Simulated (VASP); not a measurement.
Set up this calculation in VASP 6.6.1, as the native input.

| Quantity | Value |
| --- | --- |
| Task | single point |
| Functional | LDA |
| Potentials or basis | VASP PAW LDA potentials, release 64 (Ga_d, N) |
| Cutoff | 520 eV |
| k mesh | 12 × 12 × 6 |
| Occupations | gaussian, width 0.01 eV |
| Spin | no spin polarisation |
| Dipole correction | no |
| Further INCAR settings | ALGO = Normal; EDIFF = 1e-07; NBANDS = 26 |

The structure of GaN lies in POSCAR:

```
GaN
1.0
    2.9672035366      0.0000000000      0.0000000000
   -1.4836017683      2.5696736409      0.0000000000
    0.0000000000      0.0000000000      5.0329255204
Ga N
2 2
Direct
    0.0000000000      0.0000000000      0.0000000000
    0.0000000000      0.0000000000      0.5000000000
    0.3333333333      0.6666666667      0.2500000000
    0.6666666667      0.3333333333      0.7500000000
```

The input as run:

INCAR

```
  PREC = Accurate
  ENCUT = 520
  EDIFF = 1E-7
  ISMEAR = 0
  SIGMA = 0.01
  LREAL = False
  LASPH = True
  NELM = 80
  ALGO = Normal
  ISIF = 2
  LWAVE = False
  LCHARG = False
  NBANDS = 26
```

KPOINTS

```
regular mesh
0
Gamma
  12 12 6
```

Potentials or basis: VASP PAW LDA potentials, release 64 (Ga_d, N).

The run is started by

```bash
$ cat potpaw_LDA.64/Ga_d/POTCAR potpaw_LDA.64/N/POTCAR > POTCAR
$ mpirun -np 1 vasp_std > vasp.out
```

It gave:

```yaml
Pressure: -4.4 GPa
Band_gap_on_the_k_mesh: 1.09 eV (least direct gap 1.83 eV)
```

Caveat: the cell stands under tension.

Run time: 82 s on 1 thread of Intel(R) Xeon(R) Platinum 8488C (Sapphire Rapids), on a shared host, peak memory 0.18 GiB.
